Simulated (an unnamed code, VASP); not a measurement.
## One calculation of Ge4P, two programs

```
Ge P
1.0
    -2.99227    2.99227    2.99227
     2.99227   -2.99227    2.99227
     2.99227    2.99227   -2.99227
Ge P
4 1
Direct
  0.48792 0.48792 0.48792
  0.00000 0.00000 0.51208
  0.00000 0.51208 0.00000
  0.51208 0.00000 0.00000
  0.00000 0.00000 0.00000
```

Alike in both runs: functional PBE; k mesh 10 × 10 × 10; occupations gaussian, width 0.1 eV; no spin polarisation.

The unnamed code relaxed the structure, and its values are those at the end. VASP's run is a single point on that final structure, the one shown.

|  | VASP | unnamed code |
| --- | --- | --- |
| version | VASP 6.6.1 | unnamed code |
| potentials or method | VASP PAW PBE potentials, release 64 (Ge_d, P) | scalar-relativistic, plane waves, PAW |
| plane-wave cutoff (eV) | 520 | 420 |
| valence electrons in the cell | 61 | 61 |

|  | VASP | unnamed code | unnamed code less VASP |
| --- | --- | --- | --- |
| gap on the k mesh at the Fermi level (eV) | none | none | - |
| pressure (GPa) | 0.0 | 0.0 | +0.02 |

A gap of «none» marks a metal or a gap that the smearing closes.

Run times:

- unnamed code: 178 s of wall time on 1 thread of an AMD EPYC (Zen 3), started by `dft run input.yaml --threads 1 --pin off --max-ram 2560MiB --backend cpu --events-out ev --progress --plain --runs-dir out`.

Each run was timed once on a shared host, so it is rough. The unnamed code's time covers its whole relaxation, of 6 steps. The unnamed code was a development build. These times show the scale of the cost.
